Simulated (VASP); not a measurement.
Ta16F (a cell with a defect): single point with PBE

Ta16F (a cell with a defect):

```
CELL_PARAMETERS angstrom
6.62000 0.00000 0.00000
0.00000 6.62000 0.00000
0.00000 0.00000 6.62000
ATOMIC_POSITIONS crystal
Ta 0.01527 0.99953 0.99091
Ta 0.49822 0.99951 0.99071
Ta 0.01325 0.49953 0.99291
Ta 0.01517 0.99952 0.50759
Ta 0.25698 0.24779 0.24928
Ta 0.50022 0.49952 0.99276
Ta 0.49834 0.99952 0.50778
Ta 0.75647 0.29972 0.24911
Ta 0.01314 0.49952 0.50566
Ta 0.25701 0.75129 0.24927
Ta 0.25685 0.24581 0.74931
Ta 0.50032 0.49952 0.50575
Ta 0.75648 0.69928 0.24912
Ta 0.75678 0.24779 0.74936
Ta 0.25684 0.75323 0.74932
Ta 0.75680 0.75129 0.74936
F 0.75949 0.99950 0.25070
```

| Item | Value |
| --- | --- |
| Program | VASP 6.6.1 |
| Task | single point |
| Functional | PBE |
| Potentials or basis | VASP PAW PBE potentials, release 64 (Ta_pv, F) |
| Cutoff | 520 eV |
| k mesh | 3 × 3 × 3 |
| Occupations | gaussian, width 0.1 eV |
| Spin | no spin polarisation |

| Quantity | Value |
| --- | --- |
| Pressure | 10.6 GPa |
| Largest force | 0.059 eV/Å |
| Band gap on the k mesh | zero (an odd number of electrons rules out a gap without spin polarisation) |

Forces in eV/Å, atoms in the order of the input:
```
Ta  -0.001  0.000 -0.002
Ta   0.005  0.002 -0.001
Ta   0.001  0.000  0.002
Ta   0.002  0.001  0.005
Ta  -0.005 -0.016  0.000
Ta   0.006  0.000 -0.001
Ta   0.002  0.001  0.001
Ta   0.000  0.059  0.000
Ta   0.003 -0.001 -0.004
Ta  -0.006  0.013  0.000
Ta  -0.001  0.008 -0.001
Ta   0.005  0.000  0.004
Ta  -0.001 -0.054  0.000
Ta  -0.002 -0.018 -0.001
Ta  -0.001 -0.007 -0.001
Ta  -0.002  0.014  0.000
F   -0.003 -0.001 -0.003
```

Stress tensor (GPa, compression positive):
```
 7.64  0.00  0.00
 0.00 16.50  0.00
 0.00  0.00  7.64
```

Levels at points of the mesh, in eV from the Fermi level:
```csv
k point,band 89,band 90,band 91,band 92,band 93,band 94
"(0.00, 0.00, 0.00)",0.72,0.72,0.96,0.96,1.02,1.07
```

Run time: 16 min on 1 thread of Intel(R) Xeon(R) Processor (Emerald Rapids), with other jobs on the host, peak memory 0.53 GiB.

Caveat: spin-orbit coupling is left out, which moves the levels of the heavy elements.
